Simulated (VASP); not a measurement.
# SrGaSnH: electric field gradients with LDA

Crystal: SrGaSnH.

```
CELL_PARAMETERS angstrom
4.48290 0.00000 0.00000
-2.24145 3.88231 0.00000
0.00000 0.00000 5.19120
ATOMIC_POSITIONS crystal
Sr 0.00000 0.00000 0.00000
Ga 0.66667 0.33333 0.60060
Sn 0.33333 0.66667 0.45210
H 0.66667 0.33333 0.93660
```

* Program: VASP 6.6.1
* Task: electric field gradients
* Functional: LDA
* Potentials or basis: VASP PAW LDA potentials, release 64 (Sr_sv, Ga_d, Sn_d, H)
* Cutoff: 400 eV
* k mesh: 7 × 7 × 5
* Occupations: fermi-dirac, width 0.03 eV
* Spin: no spin polarisation
* Dipole correction: no
* Further INCAR settings: ALGO = Normal; EDIFF = 1e-08; NBANDS = 27

```
Pressure                                : -4.1 GPa
Largest force                           : 0.097 eV/Å
Band gap on the k mesh                  : 0.46 eV (least direct gap 0.59 eV)
Largest electric field gradient by atom : Sr +25.9; Ga +30.7; Sn -97.7; H +3.7 V/Å²
```

Forces on the atoms (eV/Å):
```
Sr   0.000  0.000 -0.044
Ga   0.000  0.000  0.005
Sn   0.000  0.000  0.097
H    0.000  0.000 -0.059
```

Stress tensor (GPa, compression positive):
```
-4.21  0.00  0.00
 0.00 -4.21  0.00
 0.00  0.00 -3.76
```

Levels at points of the mesh, in eV from the valence-band top:
| k point | band 16 | band 17 | band 18 | band 19 | band 20 | band 21 | band 22 | band 23 |
| --- | --- | --- | --- | --- | --- | --- | --- | --- |
| (0.00, 0.00, 0.00) | -4.77 | -1.89 | -0.52 | -0.52 | 0.72 | 3.01 | 3.01 | 3.30 |

Electric field gradients, principal values (V/Å²):
```csv
atom,least,middle,greatest (by size)
1 Sr,-12.928,-12.928,25.857
2 Ga,-15.343,-15.354,30.698
3 Sn,48.864,48.875,-97.739
4 H,-1.845,-1.846,3.691
```

It took 53 s on 1 thread of Intel(R) Xeon(R) Platinum 8375C CPU @ 2.90GHz (Ice Lake), on a shared host, peak memory 0.2 GiB.

Caveat: the cell stands under tension; without QUAD_EFG the Cq values of the log hold for a quadrupole moment of 1 mb, not for the nuclei; spin-orbit coupling is left out, which moves the levels of the heavy elements. A k mesh can miss the band edges.
